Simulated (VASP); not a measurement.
# Ga2O3 (R-3c) in VASP: a series of runs, part 2 of 2

VASP 6.6.1. Earlier steps stand in the parts before.

## 4. Single point, PBE (strain -1.0%)

The input, INCAR:

```
ALGO = Normal
EDIFF = 1E-6
ENCUT = 520
GGA = PE
ISIF = 2
ISMEAR = -1
LASPH = True
LCHARG = True
LELF = True
LREAL = False
LVHAR = True
LWAVE = False
NBANDS = 55
NELM = 60
PREC = Accurate
SIGMA = 0.02
```

The input, KPOINTS:

```
k-points
0
Gamma
  6 6 6
```

The input, POSCAR:

```
Ga2O3
1.0
    2.4673371466      1.4245177658      4.4358375795
   -2.4673371466      1.4245177658      4.4358375795
    0.0000000000     -2.8490355315      4.4358375795
Ga O
4 6
Direct
    0.8553712405      0.8553712405      0.8553712405
    0.3553712405      0.3553712405      0.3553712405
    0.1446287595      0.1446287595      0.1446287595
    0.6446287595      0.6446287595      0.6446287595
    0.4463552219      0.0536447781      0.7500000000
    0.0536447781      0.7500000000      0.4463552219
    0.5536447781      0.9463552219      0.2500000000
    0.2500000000      0.5536447781      0.9463552219
    0.9463552219      0.2500000000      0.5536447781
    0.7500000000      0.4463552219      0.0536447781
```

Potentials or basis: VASP PAW PBE potentials, release 64 (Ga_d, O).

Launch:

```bash
cat potpaw_PBE.64/Ga_d/POTCAR potpaw_PBE.64/O/POTCAR > POTCAR
mpirun -np 1 vasp_std > vasp.out
```

OUTCAR:

```text
EDIFF = 1E-6
   ENCUT = 520
   GGA = PE
   ISIF = 2
   ISMEAR = -1
   LASPH = True
   LREAL = False
   NELM = 60
   PREC = Accurate

 ion  position               nearest neighbor table
   1  0.855  0.855  0.855-   7 1.91   8 1.91   9 1.91   6 2.05   5 2.05  10 2.05   4 2.80   3 2.91
                             3 2.91   3 2.91
   2  0.355  0.355  0.355-   5 1.91   6 1.91  10 1.91   8 2.05   7 2.05   9 2.05   3 2.80   4 2.91
                             4 2.91   4 2.91
   3  0.145  0.145  0.145-   5 1.91  10 1.91   6 1.91   9 2.05   7 2.05   8 2.05   2 2.80   1 2.91
                             1 2.91   1 2.91
   4  0.645  0.645  0.645-   7 1.91   9 1.91   8 1.91  10 2.05   5 2.05   6 2.05   1 2.80   2 2.91
                             2 2.91   2 2.91
   5  0.446  0.054  0.750-   2 1.91   3 1.91   1 2.05   4 2.05
   6  0.054  0.750  0.446-   2 1.91   3 1.91   1 2.05   4 2.05
   7  0.554  0.946  0.250-   1 1.91   4 1.91   3 2.05   2 2.05
   8  0.250  0.554  0.946-   1 1.91   4 1.91   2 2.05   3 2.05
   9  0.946  0.250  0.554-   4 1.91   1 1.91   3 2.05   2 2.05
  10  0.750  0.446  0.054-   3 1.91   2 1.91   4 2.05   1 2.05

  LATTYP: Found a trigonal (rhomboedric) cell.
 ALAT       =     5.2719691285
 COS(alpha) =     0.5619322590

  Lattice vectors:

 A1 = (   2.4673371466,   1.4245177658,   4.4358375795)
 A2 = (  -2.4673371466,   1.4245177658,   4.4358375795)
 A3 = (   0.0000000000,  -2.8490355315,   4.4358375795)

Analysis of symmetry for initial positions (statically):
=====================================================================
 Subroutine PRICEL returns:
 Original cell was already a primitive cell.

 Routine SETGRP: Setting up the symmetry group for a
 trigonal (rhombohedral) supercell.

 Subroutine GETGRP returns: Found 12 space group operations
 (whereof  6 operations were pure point group operations)
 out of a pool of 12 trial point group operations.

The static configuration has the point symmetry S_6 .
 The point group associated with its full space group is D_3d.

Analysis of symmetry for dynamics (positions and initial velocities):
=====================================================================
 Subroutine PRICEL returns:
 Original cell was already a primitive cell.

 Routine SETGRP: Setting up the symmetry group for a
 trigonal (rhombohedral) supercell.

 Subroutine GETGRP returns: Found 12 space group operations
 (whereof  6 operations were pure point group operations)
 out of a pool of 12 trial point group operations.

The dynamic configuration has the point symmetry S_6 .
 The point group associated with its full space group is D_3d.

 Subroutine INISYM returns: Found 12 space group operations
 (whereof  6 operations are pure point group operations),
 and found     1 'primitive' translations

----------------------------------------------------------------------------------------

                                     Primitive cell

  volume of cell :      93.5456

  direct lattice vectors                    reciprocal lattice vectors
     2.467337147  1.424517766  4.435837580     0.202647620  0.116998658  0.075145523
[... 64 lines left out ...]
  0.333333  0.166667 -0.000000     12.000000
[... 16 lines left out ...]
  0.500000  0.500000  0.166667      6.000000
 -0.333333  0.500000  0.166667     12.000000
 [... further k-points ...]
   k-points           NKPTS =     32   k-points in BZ     NKDIM =     32   number of bands    NBANDS=     55
   number of dos      NEDOS =    301   number of ions     NIONS =     10
   total plane-waves  NPLWV =  64000
   dimension x,y,z NGX =    40 NGY =   40 NGZ =   40
   dimension x,y,z NGXF=    80 NGYF=   80 NGZF=   80
   ions per type =               4   6
   NGX,Y,Z   is equivalent  to a cutoff of  12.61, 12.61, 12.61 a.u.
   NGXF,Y,Z  is equivalent  to a cutoff of  25.23, 25.23, 25.23 a.u.
 SYSTEM =  unknown system
   PREC   = accura    normal or accurate (medium, high low for compatibility)
   ISTART =      0    job   : 0-new  1-cont  2-samecut
   ICHARG =      2    charge: 1-file 2-atom 10-const
   ISPIN  =      1    spin polarized calculation?
   LNONCOLLINEAR =      F non collinear calculations
   LSORBIT =      F    spin-orbit coupling
   LASPH  =      T    aspherical Exc in radial PAW
   ENCUT  =  520.0 eV  38.22 Ry    6.18 a.u.   9.80  9.80  9.80*2*pi/ulx,y,z
   NELM   =     60;   NELMIN=  2; NELMDL= -5     # of ELM steps
   EDIFF  = 0.1E-05   stopping-criterion for ELM
   LREAL  =      F    real-space projection
   EDIFFG = 0.1E-04   stopping-criterion for IOM
   NSW    =      0    number of steps for IOM
   IBRION =     -1    ionic relax: 0-MD 1-quasi-New 2-CG
   NFREE  =      0    steps in history (QN), initial steepest desc. (CG)
   ISIF   =      2    stress and relaxation
   ISYM   =      2    0-nonsym 1-usesym 2-fastsym
   POTIM  = 0.5000    time-step for ionic-motion
   TEBEG  =    0.0;   TEEND  =   0.0 temperature during run
   PSTRESS=    0.0 pullay stress
   NELECT =      88.0000    total number of electrons
   NUPDOWN=      -1.0000    fix difference up-down
   EMIN   =  10.00;   EMAX   =-10.00  energy-range for DOS
   EFERMI =   0.00;   METHOD = LEGACY
   ISMEAR =    -1;   SIGMA  =   0.02  broadening in eV -4-tet -1-fermi 0-gaus
   EFERMI_NEDOS =   21; number of points for ismear=-14 and -15
   IALGO  =     38    algorithm
   IMIX   =      4    mixing-type and parameters
     AMIX     =   0.40;   BMIX     =  1.00
     AMIX_MAG =   1.60;   BMIX_MAG =  1.00
  volume/ion in A,a.u.               =       9.35        63.13
  Fermi-wavevector in a.u.,A,eV,Ry     =   1.604087  3.031285 35.009093  2.573096
  Thomas-Fermi vector in A             =   2.700647
   LORBIT       =      0    0 simple, 1 ext, 2 COOP (PROOUT), +10 PAW based schemes
   GGA     = PE    functional components
   LHFCALC =     F    Hartree Fock is set to
   AEXX    =    0.0000 exact exchange contribution
   IVDW    =     0    specifies the selected vdW correction
   LEPSILON=     F    determine dielectric tensor
   LRPA    =     F    only Hartree local field effects (RPA)
 non-spin polarized calculation
  energy-cutoff  :      520.00
  volume of cell :       93.55
 maximum number of plane-waves:      2546
   NGX = 19   NGY = 19   NGZ = 19

 number of electron      87.9999982 magnetization

 Free energy of the ion-electron system (eV)
  ---------------------------------------------------
  ext. energy  EPLUGINS =         0.00000000
  ---------------------------------------------------
  free energy    TOTEN  =       -58.98286676 eV

  energy without entropy =      -58.98286676  energy(sigma->0) =      -58.98286676

 E-fermi :   5.3822     XC(G=0): -12.3728

 val. band max:        4.8847924402   @ k =  -0.1667   0.1667   0.0000
 cond. band min:       8.0626158653   @ k =   0.0000   0.0000   0.0000
 fundamental gap:      3.1778234251
 Fermi energy:         5.3821866648

 k-point     1 :       0.0000    0.0000    0.0000
  band No.  band energies     occupation
      1     -14.3822      2.00000
      2     -12.2487      2.00000
      3     -12.2487      2.00000
      4     -12.2280      2.00000
      5     -12.1948      2.00000
      6     -12.1948      2.00000
[... 1381 lines left out ...]
     54      17.2220      0.00000
     55      17.5406      0.00000

 [... further k-points ...]

------------------------ aborting loop because EDIFF is reached ----------------------------------------

  FORCE on cell =-STRESS in cart. coord.  units (eV):
  Direction    XX          YY          ZZ          XY          YZ          ZX
  --------------------------------------------------------------------------------------
  -------------------------------------------------------------------------------------
  Total       11.1167663     11.1167663      9.8651023     -0.0000000      0.0000000      0.0000000
  in kB      190.3995003    190.3995003    168.9619528     -0.0000000      0.0000000      0.0000000
  external PRESSURE =     183.2536512 kB  Pullay stress =       0.0000000 kB

 VOLUME and BASIS-vectors are now :
 -----------------------------------------------------------------------------
  energy-cutoff  :      520.00
  volume of cell :       93.55
      direct lattice vectors                 reciprocal lattice vectors
     2.467337147  1.424517766  4.435837580     0.202647620  0.116998658  0.075145523
    -2.467337147  1.424517766  4.435837580    -0.202647620  0.116998658  0.075145523
     0.000000000 -2.849035532  4.435837580     0.000000000 -0.233997316  0.075145523

 POSITION                                       TOTAL-FORCE (eV/Angst)
 -----------------------------------------------------------------------------------
      0.00000      0.00000     11.38286        -0.000000      0.000000      0.090480
      0.00000      0.00000      4.72911        -0.000000      0.000000      0.090480
      0.00000      0.00000      1.92465        -0.000000     -0.000000     -0.090480
      0.00000      0.00000      8.57841        -0.000000     -0.000000     -0.090480
      0.96895     -1.42452      5.54480         0.010995      0.000000     -0.000000
     -1.71814     -0.12688      5.54480        -0.005498     -0.009522     -0.000000
     -0.96895      1.42452      7.76272        -0.010995      0.000000     -0.000000
     -0.74919     -1.55139      7.76272         0.005498     -0.009522     -0.000000
      1.71814      0.12688      7.76272         0.005498      0.009522     -0.000000
      0.74919      1.55139      5.54480        -0.005498      0.009522     -0.000000
 -----------------------------------------------------------------------------------
    total drift:                                0.000000     -0.000000     -0.000000

  FREE ENERGIE OF THE ION-ELECTRON SYSTEM (eV)
  ---------------------------------------------------
  free  energy   TOTEN  =       -58.9828667580 eV

  energy  without entropy=      -58.9828667580  energy(sigma->0) =      -58.98286676
```

It took 4.2 min on 1 thread of Intel Xeon Platinum 8259CL at 2.50GHz (Skylake/Cascade Lake), shared host; peak memory 0.3 GiB.

Results:

```yaml
Free_energy: -58.9829 eV
Pressure: 18.3 GPa
Largest_force: 0.090 eV/Å
Band_gap_on_the_k_mesh: 3.18 eV (least direct gap 3.45 eV)
```

Forces on the atoms (eV/Å):
```
Ga   0.000  0.000  0.090
Ga   0.000  0.000  0.090
Ga   0.000  0.000 -0.090
Ga   0.000  0.000 -0.090
O    0.011  0.000  0.000
O   -0.005 -0.010  0.000
O   -0.011  0.000  0.000
O    0.005 -0.010  0.000
O    0.005  0.010  0.000
O   -0.005  0.010  0.000
```

Stress tensor (GPa, compression positive):
```
19.04  0.00  0.00
 0.00 19.04  0.00
 0.00  0.00 16.90
```

Caveat: the cell differs from its parent crystal (strain -1.0%); the cell stands under pressure.

## 5. Single point, PBE (strain +1.0%)

The input, INCAR:

```
SYSTEM = Ga2O3
PREC = Accurate
ENCUT = 520
EDIFF = 1E-6
ISMEAR = -1
SIGMA = 0.02
LREAL = .False.
LASPH = .True.
NELM = 60
ALGO = Normal
ISIF = 2
LWAVE = .False.
LCHARG = .False.
GGA = PE
NBANDS = 55
```

The input, KPOINTS:

```
regular mesh
0
Gamma
  6 6 6
  0 0 0
```

The input, POSCAR:

```
Ga2O3
1.0
    2.5171823415      1.4532959025      4.5254504599
   -2.5171823415      1.4532959025      4.5254504599
    0.0000000000     -2.9065918049      4.5254504599
Ga O
4 6
Direct
    0.8554260894      0.8554260894      0.8554260894
    0.3554260894      0.3554260894      0.3554260894
    0.1445739106      0.1445739106      0.1445739106
    0.6445739106      0.6445739106      0.6445739106
    0.4463666996      0.0536333004      0.7500000000
    0.0536333004      0.7500000000      0.4463666996
    0.5536333004      0.9463666996      0.2500000000
    0.2500000000      0.5536333004      0.9463666996
    0.9463666996      0.2500000000      0.5536333004
    0.7500000000      0.4463666996      0.0536333004
```

Launch:

```bash
cat potpaw_PBE.64/Ga_d/POTCAR potpaw_PBE.64/O/POTCAR > POTCAR
mpirun -np 1 vasp_std > vasp.out
```

Wall time 5.2 min (1 thread of Intel Xeon Platinum 8259CL at 2.50GHz (Skylake/Cascade Lake), shared host); peak memory 0.31 GiB.

The run converged. Its results:

```yaml
Free_energy: -59.3727 eV
Pressure: 3.6 GPa
Largest_force: 0.061 eV/Å
Band_gap_on_the_k_mesh: 2.53 eV (least direct gap 2.77 eV)
```

Forces in eV/Å, atoms in the order of the input:
```
Ga   0.000  0.000  0.061
Ga   0.000  0.000  0.061
Ga   0.000  0.000 -0.061
Ga   0.000  0.000 -0.061
O    0.026  0.000  0.000
O   -0.013 -0.023  0.000
O   -0.026  0.000  0.000
O    0.013 -0.023  0.000
O    0.013  0.023  0.000
O   -0.013  0.023  0.000
```

Stress tensor (GPa, compression positive):
```
3.81 0.00 0.00
0.00 3.81 0.00
0.00 0.00 3.33
```

Levels at points of the mesh, in eV from the valence-band top:
| k point | band 42 | band 43 | band 44 | band 45 | band 46 | band 47 |
| --- | --- | --- | --- | --- | --- | --- |
| (0.00, 0.00, 0.00) | -0.31 | -0.24 | -0.24 | 2.53 | 6.42 | 6.67 |
| (0.50, 0.00, 0.00) | -0.94 | -0.15 | -0.15 | 6.13 | 6.13 | 6.50 |
| (0.50, 0.50, 0.00) | -0.70 | -0.25 | -0.15 | 6.26 | 6.47 | 7.36 |
| (0.50, 0.50, 0.50) | -0.29 | -0.29 | -0.29 | 5.60 | 5.60 | 7.60 |

Caveat: the cell differs from its parent crystal (strain +1.0%); the cell stands under pressure. A k mesh can miss the band edges.

## 6. Single point, PBE (strain +2.0%)

The input, INCAR:

```
  ALGO = Normal
  EDIFF = 1E-6
  ENCUT = 520
  GGA = PE
  ISIF = 2
  ISMEAR = -1
  LASPH = True
  LCHARG = False
  LREAL = False
  LWAVE = False
  NBANDS = 55
  NELM = 80
  PREC = Accurate
  SIGMA = 0.02
```

The input, KPOINTS:

```
k-points
0
Gamma
  6 6 6
```

The input, POSCAR:

```
Ga2O3
1.0
    2.5421049389      1.4676849708      4.5702569001
   -2.5421049389      1.4676849708      4.5702569001
    0.0000000000     -2.9353699416      4.5702569001
Ga O
4 6
Direct
    0.8554620326      0.8554620326      0.8554620326
    0.3554620326      0.3554620326      0.3554620326
    0.1445379674      0.1445379674      0.1445379674
    0.6445379674      0.6445379674      0.6445379674
    0.4464577593      0.0535422407      0.7500000000
    0.0535422407      0.7500000000      0.4464577593
    0.5535422407      0.9464577593      0.2500000000
    0.2500000000      0.5535422407      0.9464577593
    0.9464577593      0.2500000000      0.5535422407
    0.7500000000      0.4464577593      0.0535422407
```

Potentials or basis: VASP PAW PBE potentials, release 64 (Ga_d, O).

Launch:

```bash
cat potpaw_PBE.64/Ga_d/POTCAR potpaw_PBE.64/O/POTCAR > POTCAR
mpirun -np 1 vasp_std > vasp.out
```

It took 3.7 min on 1 thread of Intel Xeon Platinum 8259CL at 2.50GHz (Skylake/Cascade Lake), shared host; peak memory 0.31 GiB.

Results (log left out):

```
Free energy            : -59.3871 eV
Pressure               : -2.3 GPa
Largest force          : 0.051 eV/Å
Band gap on the k mesh : 2.22 eV (least direct gap 2.45 eV)
```

Forces on the atoms (eV/Å):
```
Ga   0.000  0.000  0.051
Ga   0.000  0.000  0.051
Ga   0.000  0.000 -0.051
Ga   0.000  0.000 -0.051
O    0.026  0.000  0.000
O   -0.013 -0.022  0.000
O   -0.026  0.000  0.000
O    0.013 -0.022  0.000
O    0.013  0.022  0.000
O   -0.013  0.022  0.000
```

Stress tensor (GPa, compression positive):
```
-2.37  0.00  0.00
 0.00 -2.37  0.00
 0.00  0.00 -2.15
```

Levels at points of the mesh, in eV from the valence-band top:
| k point | band 40 | band 41 | band 42 | band 43 | band 44 | band 45 | band 46 | band 47 | band 48 | band 49 |
| --- | --- | --- | --- | --- | --- | --- | --- | --- | --- | --- |
| (0.00, 0.00, 0.00) | -0.31 | -0.31 | -0.31 | -0.22 | -0.22 | 2.22 | 6.15 | 6.46 | 8.36 | 9.63 |
| (0.50, 0.00, 0.00) | -1.15 | -0.90 | -0.90 | -0.15 | -0.15 | 5.83 | 5.83 | 6.22 | 6.22 | 9.53 |
| (0.50, 0.50, 0.00) | -0.95 | -0.80 | -0.69 | -0.26 | -0.15 | 5.94 | 6.17 | 7.08 | 7.09 | 8.34 |
| (0.50, 0.50, 0.50) | -1.39 | -0.29 | -0.29 | -0.29 | -0.29 | 5.31 | 5.31 | 7.31 | 7.31 | 9.11 |

Caveat: the cell differs from its parent crystal (strain +2.0%).

## 7. Overview

```tsv
cell	gap on the mesh (eV)	pressure (GPa)	largest force (eV/Å)
a = 5.165 Å, angles 55.8°, 10 atoms, atomic positions A	3.88	37.6	0.12
a = 5.219 Å, angles 55.8°, 10 atoms, atomic positions A	3.52	27.3	0.10
a = 5.272 Å, angles 55.8°, 10 atoms, atomic positions A	3.18	18.3	0.09
a = 5.378 Å, angles 55.8°, 10 atoms, atomic positions B	2.53	3.6	0.06
a = 5.432 Å, angles 55.8°, 10 atoms, atomic positions C	2.22	-2.3	0.05
```

Alike in all rows: task single point; level PBE; potentials or basis VASP PAW PBE potentials, release 64 (Ga_d, O); no spin polarisation; k mesh 6 × 6 × 6; cutoff (eV) 520; smearing fermi-dirac 0.02 eV.

Caveats: the cell stands under pressure (at least some runs).

Absolute energies hang on the potentials; compare differences alone.
